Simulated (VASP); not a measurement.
# H3C2N in VASP: further runs, part 2 of 2

VASP 6.6.1.

## 4. Single point, PBEsol

Contents of INCAR:

```
ALGO     = Normal         # electronic algorithm
EDIFF    = 1E-7           # SCF threshold, eV
ENCUT    = 520            # plane-wave cutoff, eV
GGA      = PS             # functional
ISIF     = 2              # what is computed and relaxed
ISMEAR   = -1             # smearing method
LASPH    = True           # aspherical terms in the spheres
LCHARG   = False          # write CHGCAR
LREAL    = Auto         
LWAVE    = False          # write WAVECAR
NBANDS   = 72             # bands
NELM     = 80             # most SCF steps
PREC     = Accurate       # precision mode
SIGMA    = 0.02           # smearing width, eV
```

Contents of KPOINTS:

```
k-points
0
Gamma
  1 1 1
```

Contents of POSCAR:

```
H3C2N
1.0
    8.7876200000      0.0000000000      0.0000000000
    0.0000000000      8.7876200000      0.0000000000
    0.0000000000      0.0000000000      8.7876200000
C N H
12 6 18
Direct
    1.0313031287      0.3328204906      0.5549853089
    0.9506669610      0.3737530753      0.7029434591
    0.4901896077      0.0801923615      0.3895138843
    0.4551744386      0.1886062438      0.2793247774
    0.6273370947      0.8029933019      0.9872297619
    0.5381889522      0.8113801006      0.8581504435
    0.2119800356      0.6697604129      0.9191339635
    0.0938593157      0.7271138260      1.0306544889
    1.0264326405      0.7808485119      0.4700362556
    0.9240499703      0.9151624672      0.4718911378
    0.5335232975      0.3583791743      0.8903889790
    0.4675441132      0.3541800852      0.7341692062
    0.9032138395      0.4391405181      0.7996249269
    0.4238804136      0.2853559894      0.1956388647
    0.4710604236      0.8266060663      0.7459812782
    0.0192771194      0.7420666802      1.1390228526
    0.8332859181      1.0186717223      0.4775126826
    0.4111352107      0.3607006220      0.6131808157
    0.9823023754      0.2539936866      0.4828042178
    0.9811985498      0.4403240013      0.5097739775
    1.1457937417      0.3395231018      0.5758100601
    0.4531033431      0.1036799497      0.4929434819
    0.4601132047     -0.0256497209      0.3344136410
    0.6202930941      0.0759249945      0.4083471975
    0.6463980008      0.6812197159      1.0318265924
    0.7404052519      0.8435389787      0.9524990839
    0.5959520325      0.8927559453      1.0687307826
    0.2174195061      0.7112847392      0.8012066976
    0.3246271459      0.7073815208      0.9732555572
    0.2314733682      0.5506610436      0.9378534802
    0.9978469711      0.7128551303      0.3593464442
    1.1480241522      0.8049050824      0.4877885025
    0.9727093343      0.7099191818      0.5598671768
    0.5248064891      0.2418971235      0.9434181269
    0.6342900581      0.4093144674      0.8716011844
    0.4510663866      0.4388787863      0.9423598198
```

Potentials or basis: VASP PAW PBE potentials, release 64 (C, N, H).

Launch:

```sh
$ cat potpaw_PBE.64/C/POTCAR potpaw_PBE.64/N/POTCAR potpaw_PBE.64/H/POTCAR > POTCAR
$ mpirun -np 1 vasp_gam > vasp.out
```

OUTCAR:

```text
EDIFF = 1E-7
   ENCUT = 520
   GGA = PS
   ISIF = 2
   ISMEAR = -1
   LASPH = True
   LREAL = Auto
   NELM = 80
   PREC = Accurate

 ion  position               nearest neighbor table
   1  0.031  0.333  0.555-  21 1.02  19 1.03  20 1.12   2 1.52
   2  0.951  0.374  0.703-  13 1.11   1 1.52
   3  0.490  0.080  0.390-  22 0.99  23 1.08  24 1.16   4 1.39
   4  0.455  0.189  0.279-  14 1.16   3 1.39
   5  0.627  0.803  0.987-  26 1.10  27 1.10  25 1.15   6 1.38
   6  0.538  0.811  0.858-  15 1.16   5 1.38
   7  0.212  0.670  0.919-  30 1.07  28 1.10  29 1.15   8 1.51
[... 334 lines left out ...]
  Total        2.8862293      0.5140723     11.5849462      5.4998554      1.3366834     -1.8262054
  in kB        6.8143998      1.2137270     27.3521077     12.9851822      3.1559153     -4.3116787
  external PRESSURE =      11.7934115 kB  Pullay stress =       0.0000000 kB

 VOLUME and BASIS-vectors are now :
 -----------------------------------------------------------------------------
  energy-cutoff  :      520.00
  volume of cell :      678.60
      direct lattice vectors                 reciprocal lattice vectors
     8.787620000  0.000000000  0.000000000     0.113796455  0.000000000  0.000000000
     0.000000000  8.787620000  0.000000000     0.000000000  0.113796455  0.000000000
     0.000000000  0.000000000  8.787620000     0.000000000  0.000000000  0.113796455

 POSITION                                       TOTAL-FORCE (eV/Angst)
 -----------------------------------------------------------------------------------
      0.27508      2.92470      4.87700        -3.941155      3.434080      2.652263
      8.35410      3.28440      6.17720         3.996794     -5.081436     -7.441214
      4.30760      0.70470      3.42290         3.924459     -1.601237     -3.664235
      3.99990      1.65740      2.45460        -0.184124      1.316603      0.067434
      5.51280      7.05640      8.67540         2.002001     -0.840751      1.772402
      4.72940      7.13010      7.54110        -0.708708      0.114411     -1.307216
[... 28 lines left out ...]
      5.57390      3.59690      7.65930         3.919398      1.324988      0.183250
      3.96380      3.85670      8.28110         0.493979     -0.375854      0.642692
 -----------------------------------------------------------------------------------
    total drift:                               -0.003709     -0.010194     -0.027271

  FREE ENERGIE OF THE ION-ELECTRON SYSTEM (eV)
  ---------------------------------------------------
  free  energy   TOTEN  =      -221.6090871041 eV

  energy  without entropy=     -221.6090871041  energy(sigma->0) =     -221.60908710
```

OSZICAR:

```text
N       E                     dE             d eps       ncg     rms          rms(c)
DAV:   1     0.766366303572E+03    0.76637E+03   -0.44250E+04   144   0.114E+03
DAV:   2    -0.122202424677E+03   -0.88857E+03   -0.84231E+03   208   0.261E+02
DAV:   3    -0.241081327431E+03   -0.11888E+03   -0.11809E+03   184   0.102E+02
[... 14 lines left out ...]
DAV:  18    -0.221609088479E+03    0.16830E-05   -0.66552E-06   168   0.111E-02    0.250E-03
DAV:  19    -0.221609087713E+03    0.76556E-06   -0.14550E-06   168   0.497E-03    0.142E-03
DAV:  20    -0.221609087249E+03    0.46451E-06   -0.17806E-07   120   0.207E-03    0.579E-04
DAV:  21    -0.221609087119E+03    0.12938E-06   -0.80252E-08   120   0.146E-03    0.339E-04
DAV:  22    -0.221609087104E+03    0.15343E-07   -0.34130E-08   128   0.814E-04
   1 F= -.22160909E+03 E0= -.22160909E+03  d E =-.322596E-10
```

Run time: 2.4 min. Hardware: 1 thread of Intel Xeon Platinum 8259CL at 2.50GHz (Skylake/Cascade Lake), shared host; peak memory 0.7 GiB.

What came out:

```
Free energy            : -221.6091 eV
Pressure               : 1.2 GPa
Largest force          : 9.857 eV/Å
Band gap on the k mesh : 5.59 eV
```

Forces on the atoms (eV/Å):
```
C   -3.941  3.434  2.652
C    3.997 -5.081 -7.441
C    3.924 -1.601 -3.664
C   -0.184  1.317  0.067
C    2.002 -0.841  1.772
C   -0.709  0.114 -1.307
C    0.709  1.913  2.327
C    1.542 -1.511 -1.387
C   -2.326 -0.269 -0.653
C   -1.894  2.524 -0.011
C   -4.885 -1.661 -1.474
C   -0.190 -0.198 -0.291
N   -3.341  3.964  6.546
N   -0.327  0.575 -0.772
N   -0.612  0.075 -0.946
N   -0.446  0.431 -0.461
N    3.116 -3.326 -0.202
N    0.384 -0.165  0.950
H   -0.761 -2.345 -0.835
H    1.082  0.144 -0.971
H    2.963 -0.051 -0.021
H   -2.309  0.746  4.352
H   -0.328 -1.049  0.561
H   -1.014 -0.034 -0.389
H   -0.453  1.463 -0.128
H    0.468 -0.182 -0.051
H   -0.330 -0.484  0.505
H   -0.452 -0.123  0.202
H   -1.017  0.272 -0.540
H   -0.782 -1.195 -0.380
H    0.821  1.163  1.115
H   -0.181 -0.017 -0.048
H    0.653 -0.051  0.273
H    0.407  1.099 -0.176
H    3.919  1.325  0.183
H    0.494 -0.376  0.643
```

Caveat: the k points lie up to 0.72 Å⁻¹ apart; the PAW data sets were made with another functional, which shifts forces and pressure a little.

## 5. Summary

| cell | gap on the mesh (eV) | pressure (GPa) | largest force (eV/Å) |
| --- | --- | --- | --- |
| as given, atomic positions A | 5.28 | 0.2 | 4.85 |
| as given, atomic positions B | 5.66 | -0.1 | 8.06 |
| as given, atomic positions C | 5.59 | 1.2 | 9.86 |

Alike in all rows: task single point; level PBEsol; potentials or basis VASP PAW PBE potentials, release 64 (C, N, H); no spin polarisation; k mesh 1 × 1 × 1; cutoff (eV) 520; smearing fermi-dirac 0.02 eV.

Caveats: all runs use coarse meshes; the PAW data sets were made with another functional, which shifts forces and pressure a little.

Absolute energies hang on the potentials; compare differences alone.
